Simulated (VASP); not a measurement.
Here is a VASP 6.6.1 calculation.

INCAR

```
PREC = Accurate
ENCUT = 520
EDIFF = 1E-7
ISMEAR = 1
SIGMA = 0.0117
LREAL = False
LASPH = True
NELM = 150
ALGO = Fast
ISIF = 2
LWAVE = False
LCHARG = False
ISPIN = 2
MAGMOM = 0 0 0 0 0 0 0
LORBIT = 11
GGA = PE
NELECT = 82.0
NBANDS = 54
```

Contents of KPOINTS:

```
Automatic mesh
0
Gamma
  3 5 3
  0.5 0.5 0
```

Contents of POSCAR:

```
NaLu2S4
1.0
    5.7703630000      3.3690280000      0.0849010000
   -1.9747800000      3.4579280000     -0.0123160000
    0.1083240000     -2.2669240000      6.8425420000
Lu Na S
2 1 4
Direct
    0.2668390000      0.7995430000      0.4990360000
    0.7539280000      0.2953240000      0.4757870000
    0.4812290000      0.5321250000      0.0071830000
    0.1144260000      0.4126500000      0.7394010000
    0.6096450000      0.8732200000      0.7190390000
    0.3751920000      0.1619080000      0.2645270000
    0.9066820000      0.6178610000      0.2762640000
```

Potentials or basis: VASP PAW PBE potentials, release 64 (Lu, Na_pv, S).

Command:

```bash
$ cat potpaw_PBE.64/Lu/POTCAR potpaw_PBE.64/Na_pv/POTCAR potpaw_PBE.64/S/POTCAR > POTCAR
$ mpirun -np 1 vasp_std > vasp.out
```

Task: Estimate the largest force.

Result: 1.557 eV/Å.

Task: Estimate the net moment.

Result: 0.00 μB per cell.

Forces in eV/Å, atoms in the order of the input:
```
Lu  -0.918 -0.706  0.697
Lu   0.652 -0.539  1.189
Na   0.106  0.033 -0.314
S    0.306 -0.008 -1.527
S    0.328  0.289 -0.477
S    0.437  0.321  0.534
S   -0.912  0.611 -0.102
```

Caveat: the cell carries a net charge on a neutralising background, which shifts energy and pressure.

Timing: the PBE single point behind this (7 atoms in its input) took 20 min (wall time) on one MPI rank of Intel Xeon 6975P-C (Granite Rapids). The host was shared with other jobs.
